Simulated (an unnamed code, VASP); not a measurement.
# Si3N4: VASP beside the unnamed code

```
Si N
1.0
     0.00000    3.72310    3.72310
     3.72310    0.00000    3.72310
     3.72310    3.72310    0.00000
Si N
6 8
Direct
  0.12500 0.12500 0.12500
  0.62500 0.12500 0.12500
  0.12500 0.12500 0.62500
  0.12500 0.62500 0.12500
  0.50000 0.50000 0.50000
  0.75000 0.75000 0.75000
  0.88196 0.88196 0.88196
  0.89589 0.36804 0.36804
  0.88196 0.88196 0.35411
  0.36804 0.89589 0.36804
  0.35411 0.88196 0.88196
  0.36804 0.36804 0.36804
  0.88196 0.35411 0.88196
  0.36804 0.36804 0.89589
```

Alike in both runs: functional LDA; k mesh 5 × 5 × 5; no spin polarisation.

The unnamed code relaxed the structure, and its values are those at the end. VASP's run is a single point on that final structure, the one shown.

|  | VASP | unnamed code |
| --- | --- | --- |
| version | VASP 6.6.1 | unnamed code |
| potentials or method | VASP PAW LDA potentials, release 64 (Si, N) | scalar-relativistic, plane waves, PAW |
| plane-wave cutoff (eV) | 520 | 420 |
| occupations | gaussian, width 0.01 eV | fixed |
| valence electrons in the cell | 64 | 64 |

VASP gave:

| Item | Value |
| --- | --- |
| gap on the k mesh at the Fermi level (eV) | 3.74 |
| least direct gap on the mesh (eV) | 3.74 |
| rms of the force components (eV/Å) | 0.007 |

Question: What did the unnamed code give for the same quantities?

Answer: gap on the k mesh at the Fermi level (eV): 3.76; least direct gap on the mesh (eV): 3.76; rms of the force components (eV/Å): 0.000.

LDA's correlation is that of Perdew and Zunger in VASP and of Perdew and Wang (1992) in the unnamed code. The unnamed code's warnings: stress scf threshold loose.

Time and hardware:

|  | VASP | unnamed code |
| --- | --- | --- |
| wall time | not given | 1.7 s |
| run on | 1 core | 8 threads |
| processor | AMD EPYC 7R13 (Zen 3) | Intel Xeon Platinum 8488C (Sapphire Rapids) |
| launch command | `mpirun -np 1 vasp_std > vasp.out` | `dft run input.yaml --threads 8 --pin off --max-ram 32768MiB --backend cpu --events-out ev --progress --plain --runs-dir out` |

Each time is that of a single run on a shared host, so it is rough. The unnamed code's time covers its whole relaxation, of 4 steps. The unnamed code was a development build.
